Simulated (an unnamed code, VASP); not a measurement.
# One calculation of Si4Se3, two programs

```
Si Se
1.0
     3.42892   -5.22233    0.00000
     3.42892    5.22233    0.00000
     0.00000    0.00000    3.85177
Si Se
4 3
Direct
  0.68974 0.68974 0.50000
  0.31026 0.31026 0.50000
  0.27965 0.72035 0.00000
  0.72035 0.27965 0.00000
  0.50000 0.00000 0.50000
  0.00000 0.50000 0.50000
  0.00000 0.00000 0.00000
```

Change from the starting cell: species swapped into the Ni3O4 type (Cmmm, No. 65).

Alike in both runs: functional PBE; k mesh 3 × 3 × 4; occupations gaussian, width 0.2 eV; no spin polarisation.

The unnamed code relaxed the structure, and its values are those at the end. VASP's run is a single point on that final structure, the one shown.

|  | VASP | unnamed code |
| --- | --- | --- |
| version | VASP 6.6.1 | unnamed code |
| potentials or method | VASP PAW PBE potentials, release 64 (Si, Se) | scalar-relativistic, plane waves, PAW |
| plane-wave cutoff (eV) | 500 | 420 |
| valence electrons in the cell | 34 | 64 |

```csv
,VASP,unnamed code,unnamed code less VASP
gap on the k mesh at the Fermi level (eV),none,none,-
pressure (GPa),0.1,0.1,-0.04
rms of the force components (eV/Å),0.006,0.006,-0.0004
```

A gap of «none» marks a metal or a gap that the smearing closes. VASP's potentials hold 34 valence electrons a cell and the unnamed code's 64, so a difference there can come from the potentials and not from the codes.

The k mesh is coarse, so the values compare programs but aren't converged.

Cost of the runs:

|  | unnamed code | VASP |
| --- | --- | --- |
| wall time | 116 s | not given |
| run on | 1 thread | 1 core |
| processor | Intel Xeon at 2.5 GHz (Skylake/Cascade Lake) | Intel Xeon 8259CL |
| launch command | `dft run input.yaml --threads 1 --pin off --max-ram 2560MiB --backend cpu --events-out ev --progress --plain --runs-dir out` | `mpirun -np 1 vasp_std > vasp.out` |

Each run was timed once on a host shared with other jobs, which can slow it. The unnamed code's time covers its whole relaxation, of 11 steps. The unnamed code was a development build. These times show the scale of the cost.
